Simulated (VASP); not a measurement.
# SnGe2 (P-3m1) in VASP: single point with PBE

Aim: the single point of SnGe2 with PBE.

All numbers are computed with VASP 6.6.1; they aren't measurements. Logs are shortened: lines on timing, memory, paths and dates and some standing lists are left out, and cuts for length are marked.

## 1. The cell of the first run

Symmetry: P-3m1, No. 164, trigonal system. Conventional cell: a = 4.227 Å, b = 4.227 Å, c = 10.469 Å, α = 90.00°, β = 90.00°, γ = 120.00°. Ge (site symmetry 3m) has 3 Ge at 2.55 Å and 1 Sn at 2.65 Å within 3.4 Å. Ge (site symmetry 3m) has 4 Ge at 2.48 to 2.55 Å within 3.3 Å. Sn (site symmetry 3m) has 1 Ge at 2.65 Å and 3 Sn at 2.74 Å within 3.5 Å.

## 2. Single point, PBE

The input, INCAR:

```
ALGO = Normal
EDIFF = 1E-7
ENCUT = 520
GGA = PE
ISIF = 2
ISMEAR = -1
LASPH = T
LCHARG = F
LREAL = F
LWAVE = F
NBANDS = 51
NELM = 60
PREC = Accurate
SIGMA = 0.02
```

The input, KPOINTS:

```
k-points
0
Gamma
  12 12 4
```

The input, POSCAR:

```
SnGe2
1.0
    4.2267946078      0.0000000000      0.0000000000
   -2.1133973039      3.6605115069      0.0000000000
    0.0000000000      0.0000000000     10.4694346866
Ge Sn
4 2
Direct
    0.3333333333      0.6666666667      0.6880136213
    0.0000000000      0.0000000000      0.3817931888
    0.0000000000      0.0000000000      0.6182068112
    0.6666666667      0.3333333333      0.3119863787
    0.6666666667      0.3333333333      0.0593106549
    0.3333333333      0.6666666667      0.9406893451
```

Potentials or basis: VASP PAW PBE potentials, release 64 (Ge_d, Sn_d).

Command:

```
cat potpaw_PBE.64/Ge_d/POTCAR potpaw_PBE.64/Sn_d/POTCAR > POTCAR
mpirun -np 1 vasp_std > vasp.out
```

OUTCAR:

```text
EDIFF = 1E-7
   ENCUT = 520
   GGA = PE
   ISIF = 2
   ISMEAR = -1
   LASPH = T
   LREAL = F
   NELM = 60
   PREC = Accurate

 ion  position               nearest neighbor table
   1  0.333  0.667  0.688-   3 2.55   3 2.55   3 2.55   6 2.65
   2  0.000  0.000  0.382-   3 2.48   4 2.55   4 2.55   4 2.55
   3  0.000  0.000  0.618-   2 2.48   1 2.55   1 2.55   1 2.55
   4  0.667  0.333  0.312-   2 2.55   2 2.55   2 2.55   5 2.65
   5  0.667  0.333  0.059-   4 2.65   6 2.74   6 2.74   6 2.74
   6  0.333  0.667  0.941-   1 2.65   5 2.74   5 2.74   5 2.74

  LATTYP: Found a hexagonal cell.
 ALAT       =     4.2267946078
 C/A-ratio  =     2.4769206120

  Lattice vectors:

 A1 = (   4.2267946078,   0.0000000000,   0.0000000000)
 A2 = (  -2.1133973039,   3.6605115069,   0.0000000000)
 A3 = (   0.0000000000,   0.0000000000,  10.4694346866)

Analysis of symmetry for initial positions (statically):
=====================================================================
 Subroutine PRICEL returns:
 Original cell was already a primitive cell.

 Routine SETGRP: Setting up the symmetry group for a
 hexagonal supercell.

 Subroutine GETGRP returns: Found 12 space group operations
 (whereof 12 operations were pure point group operations)
 out of a pool of 24 trial point group operations.

The static configuration has the point symmetry D_3d.

Analysis of symmetry for dynamics (positions and initial velocities):
=====================================================================
 Subroutine PRICEL returns:
 Original cell was already a primitive cell.

 Routine SETGRP: Setting up the symmetry group for a
 hexagonal supercell.

 Subroutine GETGRP returns: Found 12 space group operations
 (whereof 12 operations were pure point group operations)
 out of a pool of 24 trial point group operations.

The dynamic configuration has the point symmetry D_3d.

 Subroutine INISYM returns: Found 12 space group operations
 (whereof 12 operations are pure point group operations),
 and found     1 'primitive' translations

----------------------------------------------------------------------------------------

                                     Primitive cell

  volume of cell :     161.9855

  direct lattice vectors                    reciprocal lattice vectors
     4.226794608  0.000000000  0.000000000     0.236585898  0.136592932  0.000000000
    -2.113397304  3.660511507  0.000000000     0.000000000  0.273185864  0.000000000
     0.000000000  0.000000000 10.469434687     0.000000000  0.000000000  0.095516141

  length of vectors
     4.226794608  4.226794608 10.469434687     0.273185864  0.273185864  0.095516141

  position of ions in fractional coordinates (direct lattice)
     0.333333333  0.666666667  0.688013621
     0.000000000  0.000000000  0.381793189
     0.000000000  0.000000000  0.618206811
     0.666666667  0.333333333  0.311986379
     0.666666667  0.333333333  0.059310655
     0.333333333  0.666666667  0.940689345

  ion indices of the primitive-cell ions
   primitive index   ion index
                 1           1
                 2           2
                 3           3
                 4           4
                 5           5
                 6           6

----------------------------------------------------------------------------------------

 KPOINTS: k-points

Automatic generation of k-mesh.
 Grid dimensions read from file:
 generate k-points for:   12   12    4

 Generating k-lattice:

  Cartesian coordinates                     Fractional coordinates (reciprocal lattice)
     0.019715492  0.011382744  0.000000000     0.083333333  0.000000000  0.000000000
     0.000000000  0.022765489  0.000000000     0.000000000  0.083333333  0.000000000
     0.000000000  0.000000000  0.023879035     0.000000000  0.000000000  0.250000000

  Length of vectors
     0.022765489  0.022765489  0.023879035

  Shift w.r.t. Gamma in fractional coordinates (k-lattice)
     0.000000000  0.000000000  0.000000000

 Subroutine IBZKPT returns following result:
 ===========================================

 Found     69 irreducible k-points:

 Following reciprocal coordinates:
            Coordinates               Weight
  0.000000  0.000000  0.000000      1.000000
  0.083333 -0.000000  0.000000      6.000000
  0.166667 -0.000000  0.000000      6.000000
  0.250000 -0.000000  0.000000      6.000000
  0.333333 -0.000000  0.000000      6.000000
  0.416667 -0.000000  0.000000      6.000000
[... 16 lines left out ...]
  0.166667 -0.000000  0.250000      6.000000
  0.000000  0.166667  0.250000      6.000000
 [... further k-points ...]
   k-points           NKPTS =     69   k-points in BZ     NKDIM =     69   number of bands    NBANDS=     51
   number of dos      NEDOS =    301   number of ions     NIONS =      6
   total plane-waves  NPLWV =  81920
   dimension x,y,z NGX =    32 NGY =   32 NGZ =   80
   dimension x,y,z NGXF=    64 NGYF=   64 NGZF=  160
   ions per type =               4   2
   NGX,Y,Z   is equivalent  to a cutoff of  12.59, 12.59, 12.70 a.u.
   NGXF,Y,Z  is equivalent  to a cutoff of  25.17, 25.17, 25.41 a.u.
 SYSTEM =  unknown system
   PREC   = accura    normal or accurate (medium, high low for compatibility)
   ISTART =      0    job   : 0-new  1-cont  2-samecut
   ICHARG =      2    charge: 1-file 2-atom 10-const
   ISPIN  =      1    spin polarized calculation?
   LNONCOLLINEAR =      F non collinear calculations
   LSORBIT =      F    spin-orbit coupling
   LASPH  =      T    aspherical Exc in radial PAW
   ENCUT  =  520.0 eV  38.22 Ry    6.18 a.u.   7.86  7.86 19.47*2*pi/ulx,y,z
   NELM   =     60;   NELMIN=  2; NELMDL= -5     # of ELM steps
   EDIFF  = 0.1E-06   stopping-criterion for ELM
   LREAL  =      F    real-space projection
   EDIFFG = 0.1E-05   stopping-criterion for IOM
   NSW    =      0    number of steps for IOM
   IBRION =     -1    ionic relax: 0-MD 1-quasi-New 2-CG
   NFREE  =      0    steps in history (QN), initial steepest desc. (CG)
   ISIF   =      2    stress and relaxation
   ISYM   =      2    0-nonsym 1-usesym 2-fastsym
   POTIM  = 0.5000    time-step for ionic-motion
   TEBEG  =    0.0;   TEEND  =   0.0 temperature during run
   PSTRESS=    0.0 pullay stress
   NELECT =      84.0000    total number of electrons
   NUPDOWN=      -1.0000    fix difference up-down
   EMIN   =  10.00;   EMAX   =-10.00  energy-range for DOS
   EFERMI =   0.00;   METHOD = LEGACY
   ISMEAR =    -1;   SIGMA  =   0.02  broadening in eV -4-tet -1-fermi 0-gaus
   EFERMI_NEDOS =   21; number of points for ismear=-14 and -15
   IALGO  =     38    algorithm
   IMIX   =      4    mixing-type and parameters
     AMIX     =   0.40;   BMIX     =  1.00
     AMIX_MAG =   1.60;   BMIX_MAG =  1.00
  volume/ion in A,a.u.               =      27.00       182.19
  Fermi-wavevector in a.u.,A,eV,Ry     =   1.315253  2.485467 23.536578  1.729890
  Thomas-Fermi vector in A             =   2.445448
   LORBIT       =      0    0 simple, 1 ext, 2 COOP (PROOUT), +10 PAW based schemes
   GGA     = PE    functional components
   LHFCALC =     F    Hartree Fock is set to
   AEXX    =    0.0000 exact exchange contribution
   IVDW    =     0    specifies the selected vdW correction
   LEPSILON=     F    determine dielectric tensor
   LRPA    =     F    only Hartree local field effects (RPA)
 non-spin polarized calculation
  energy-cutoff  :      520.00
  volume of cell :      161.99
 maximum number of plane-waves:      4392
   NGX = 15   NGY = 15   NGZ = 39

 number of electron      84.0000044 magnetization

 Free energy of the ion-electron system (eV)
  ---------------------------------------------------
  ext. energy  EPLUGINS =         0.00000000
  ---------------------------------------------------
  free energy    TOTEN  =       -25.16460664 eV

  energy without entropy =      -25.16256789  energy(sigma->0) =      -25.16358726

 E-fermi :   5.2059     XC(G=0):  -9.4247

 val. band max:        5.1951385175   @ k =   0.0000   0.0833   0.2500
 cond. band min:       5.2070097630   @ k =   0.0833  -0.0000   0.0000
 fundamental gap:      0.0118712455
 Fermi energy:         5.2058984139

 k-point     1 :       0.0000    0.0000    0.0000
  band No.  band energies     occupation
      1     -19.8131      2.00000
      2     -19.8131      2.00000
      3     -19.8102      2.00000
      4     -19.8081      2.00000
      5     -19.8081      2.00000
      6     -19.7722      2.00000
[... 43 lines left out ...]
     50       8.3583      0.00000
     51       9.0148      0.00000

 k-point     2 :       0.0833   -0.0000    0.0000
  band No.  band energies     occupation
      1     -19.8204      2.00000
      2     -19.8160      2.00000
      3     -19.8102      2.00000
      4     -19.8098      2.00000
      5     -19.8057      2.00000
      6     -19.7696      2.00000
[... 43 lines left out ...]
     50       8.5070      0.00000
     51       8.9929      0.00000

 k-point     3 :       0.1667   -0.0000    0.0000
  band No.  band energies     occupation
      1     -19.8292      2.00000
      2     -19.8215      2.00000
      3     -19.8145      2.00000
      4     -19.8127      2.00000
      5     -19.8046      2.00000
      6     -19.7632      2.00000
[... 43 lines left out ...]
     50       8.9736      0.00000
     51       9.3945      0.00000
[... 1027 lines left out ...]
 k-point    23 :       0.1667   -0.0000    0.2500
  band No.  band energies     occupation
      1     -19.8292      2.00000
      2     -19.8215      2.00000
      3     -19.8146      2.00000
      4     -19.8127      2.00000
      5     -19.8046      2.00000
      6     -19.7632      2.00000
[... 43 lines left out ...]
     50       8.9442      0.00000
     51       9.4863      0.00000

 k-point    24 :       0.0000    0.1667    0.2500
  band No.  band energies     occupation
      1     -19.8292      2.00000
      2     -19.8215      2.00000
      3     -19.8146      2.00000
      4     -19.8127      2.00000
      5     -19.8046      2.00000
      6     -19.7632      2.00000
[... 43 lines left out ...]
     50       9.1978      0.00000
     51       9.2185      0.00000

 [... further k-points ...]

------------------------ aborting loop because EDIFF is reached ----------------------------------------

  FORCE on cell =-STRESS in cart. coord.  units (eV):
  Direction    XX          YY          ZZ          XY          YZ          ZX
  --------------------------------------------------------------------------------------
  -------------------------------------------------------------------------------------
  Total        2.0291304      2.0291304      2.3932906      0.0000000      0.0000000     -0.0000000
  in kB       20.0698620     20.0698620     23.6717227      0.0000000      0.0000000     -0.0000000
  external PRESSURE =      21.2704823 kB  Pullay stress =       0.0000000 kB

 VOLUME and BASIS-vectors are now :
 -----------------------------------------------------------------------------
  energy-cutoff  :      520.00
  volume of cell :      161.99
      direct lattice vectors                 reciprocal lattice vectors
     4.226794608  0.000000000  0.000000000     0.236585898  0.136592932  0.000000000
    -2.113397304  3.660511507  0.000000000     0.000000000  0.273185864  0.000000000
     0.000000000  0.000000000 10.469434687     0.000000000  0.000000000  0.095516141

 POSITION                                       TOTAL-FORCE (eV/Angst)
 -----------------------------------------------------------------------------------
     -0.00000      2.44034      7.20311         0.000000     -0.000000     -0.010867
      0.00000      0.00000      3.99716         0.000000      0.000000     -0.032443
      0.00000      0.00000      6.47228        -0.000000     -0.000000      0.032443
      2.11340      1.22017      3.26632        -0.000000      0.000000      0.010867
      2.11340      1.22017      0.62095        -0.000000      0.000000      0.060042
     -0.00000      2.44034      9.84849         0.000000     -0.000000     -0.060042
 -----------------------------------------------------------------------------------
    total drift:                               -0.000000      0.000000     -0.000000

  FREE ENERGIE OF THE ION-ELECTRON SYSTEM (eV)
  ---------------------------------------------------
  free  energy   TOTEN  =       -25.1646066418 eV

  energy  without entropy=      -25.1625678850  energy(sigma->0) =      -25.16358726
```

It took 12 min on 1 thread of Intel Xeon Platinum 8175M at 2.50GHz (Skylake/Cascade Lake), shared host; peak memory 0.55 GiB.

Results:

| Property | Result |
| --- | --- |
| Free energy | -25.1646 eV |
| Pressure | 2.1 GPa |
| Largest force | 0.060 eV/Å |
| Band gap on the k mesh | zero (bands 42 and 43 overlap by 0.30 eV) |

Forces on the atoms (eV/Å):
```
Ge   0.000  0.000 -0.011
Ge   0.000  0.000 -0.032
Ge   0.000  0.000  0.032
Ge   0.000  0.000  0.011
Sn   0.000  0.000  0.060
Sn   0.000  0.000 -0.060
```

Levels at points of the mesh, in eV from the Fermi level:
| k point | band 38 | band 39 | band 40 | band 41 | band 42 | band 43 | band 44 | band 45 | band 46 | band 47 |
| --- | --- | --- | --- | --- | --- | --- | --- | --- | --- | --- |
| (0.00, 0.00, 0.00) | -1.38 | -1.07 | -1.07 | -0.90 | -0.13 | 0.52 | 0.52 | 1.37 | 2.20 | 2.20 |
| (0.50, 0.00, 0.00) | -3.04 | -2.95 | -2.87 | -2.15 | -1.24 | 0.44 | 0.54 | 0.90 | 1.83 | 3.09 |
| (0.00, 0.00, 0.50) | -1.68 | -0.96 | -0.96 | -0.70 | -0.34 | 0.32 | 0.32 | 2.31 | 2.72 | 2.72 |
| (0.50, 0.00, 0.50) | -3.47 | -2.99 | -2.36 | -1.45 | -1.02 | -0.29 | 0.47 | 1.44 | 2.03 | 2.40 |

Caveat: semilocal functionals underestimate gaps, so a narrow gap can read as zero; spin-orbit coupling is left out, which moves the levels of the heavy elements.
